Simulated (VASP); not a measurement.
Here is a VASP 6.6.1 calculation.

File POSCAR:

```
CdF2
1.0
    3.5041968563      0.0000000000      0.0000000000
   -1.7520984281      3.0347234974      0.0000000000
    0.0000000000      0.0000000000     28.2548392816
Cd F
1 2
Direct
    0.0000000000      0.0000000000      0.3185295061
    0.3333333333      0.6666666667      0.3531644686
    0.6666666667      0.3333333333      0.2838945435
```

The input INCAR.step1:

```
ALGO = Normal
DIPOL = 0.5 0.5 0.319
EDIFF = 1E-4
ENCUT = 520
GGA = PE
IDIPOL = 3
ISMEAR = 0
LASPH = True
LCHARG = False
LDIPOL = True
LREAL = False
LWAVE = True
NBANDS = 20
NELM = 100
PREC = Accurate
SIGMA = 0.01
```

INCAR.step2

```
ALGO = Normal
DIPOL = 0.5 0.5 0.319
EDIFF = 1E-7
ENCUT = 520
IDIPOL = 3
ISIF = 2
ISMEAR = 0
ISTART = 1
LASPH = True
LCHARG = False
LDIPOL = True
LMIXTAU = True
LREAL = False
LWAVE = False
METAGGA = R2SCAN
NBANDS = 20
NELM = 100
PREC = Accurate
SIGMA = 0.01
```

Contents of KPOINTS:

```
k-points
0
Gamma
  12 12 1
```

Potentials or basis: VASP PAW PBE potentials, release 64 (Cd, F).

Launch:

```console
$ cat potpaw_PBE.64/Cd/POTCAR potpaw_PBE.64/F/POTCAR > POTCAR
$ cp INCAR.step1 INCAR
$ mpirun -np 1 vasp_std > vasp.out
$ cp INCAR.step2 INCAR
$ mpirun -np 1 vasp_std > vasp.out
```

Task: What does it give for the largest force?

Result: 0.093 eV/Å.

Task: What does it give for the band gap on the k mesh?

Result: 4.59 eV, direct.

Forces in eV/Å, atoms in the order of the input:
```
Cd   0.000  0.000  0.000
F    0.000  0.000  0.093
F    0.000  0.000 -0.093
```

Caveat: the PAW data sets were made with another functional, which shifts forces and pressure a little.

Cost: a run of the r2SCAN single point behind this (3 atoms in its input) took 6.6 min on one MPI rank of Intel Xeon 6975P-C (Granite Rapids). The host was shared with other jobs.
